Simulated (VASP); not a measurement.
Here is a VASP 6.6.1 calculation.

Contents of INCAR:

```
SYSTEM = Y
  PREC = Accurate
  ENCUT = 520
  EDIFF = 1E-7
  ISMEAR = 1
  SIGMA = 0.1
  LREAL = .False.
  LASPH = .True.
  NELM = 60
  ALGO = Normal
  ISIF = 2
  LWAVE = .False.
  LCHARG = .False.
  GGA = CA
  NBANDS = 18
```

File KPOINTS:

```
regular mesh
0
Gamma
  10 10 6
  0 0 0
```

File POSCAR:

```
Y
1.0
    3.5392700426      0.0000000000      0.0000000000
   -1.7696350213      3.0650977678      0.0000000000
    0.0000000000      0.0000000000      5.5248319794
Y
2
Direct
    0.3333333333      0.6666666667      0.2500000000
    0.6666666667      0.3333333333      0.7500000000
```

Potentials or basis: VASP PAW LDA potentials, release 64 (Y_sv).

Launch:

```bash
$ cat potpaw_LDA.64/Y_sv/POTCAR > POTCAR
$ mpirun -np 1 vasp_std > vasp.out
```

(1) Estimate the band gap on the k mesh.

(2) Predict the pressure.

Answers

(1) zero (bands 11 and 12 overlap by 1.77 eV).

(2) -0.2 GPa.

Run time: the LDA single point behind this (2 atoms in its input) needed 26 s on one MPI rank of Intel Xeon 8481C. The host was shared with other jobs, which can slow a run.
